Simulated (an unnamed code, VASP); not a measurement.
# One calculation of GaSb, two programs

```
Ga Sb
1.0
     0.00000    3.02343    3.02343
     3.02343    0.00000    3.02343
     3.02343    3.02343    0.00000
Ga Sb
1 1
Direct
  0.00000 0.00000 0.00000
  0.25000 0.25000 0.25000
```

Alike in both runs: functional LDA; k mesh 8 × 8 × 8; occupations gaussian, width 0.01 eV; no spin polarisation.

The unnamed code relaxed the structure, and its values are those at the end. VASP's run is a single point on that final structure, the one shown.

|  | VASP | unnamed code |
| --- | --- | --- |
| version | VASP 6.6.1 | unnamed code |
| potentials or method | VASP PAW LDA potentials, release 64 (Ga_d, Sb), cutoff 500 eV | scalar-relativistic, plane waves, PAW |
| valence electrons in the cell | 18 | 28 |

The unnamed code gave:

| Property | Result |
| --- | --- |
| gap on the k mesh at the Fermi level (eV) | 0.08 |
| least direct gap on the mesh (eV) | 0.08 |
| pressure (GPa) | 0.0 |

**Question.** What did VASP give for the same quantities?

**Answer.** gap on the k mesh at the Fermi level (eV): 0.13; least direct gap on the mesh (eV): 0.13; pressure (GPa): 0.2.

LDA's correlation is that of Perdew and Zunger in VASP and of Perdew and Wang (1992) in the unnamed code. VASP's potentials hold 18 valence electrons a cell and the unnamed code's 28, so a difference there can come from the potentials and not from the codes.

Neither program's run includes spin-orbit coupling.

Cost of the runs:

- unnamed code: 5 s of wall time on 4 threads of an Arm Neoverse V1, started by `dft run input.yaml --threads 4 --pin off --max-ram 10240MiB --backend cpu --events-out ev --progress --plain --runs-dir out`.

Each run was timed once on a shared host, so it is rough. The unnamed code's time covers its whole relaxation, of 3 steps. The unnamed code was a development build. These times show the scale of the cost.
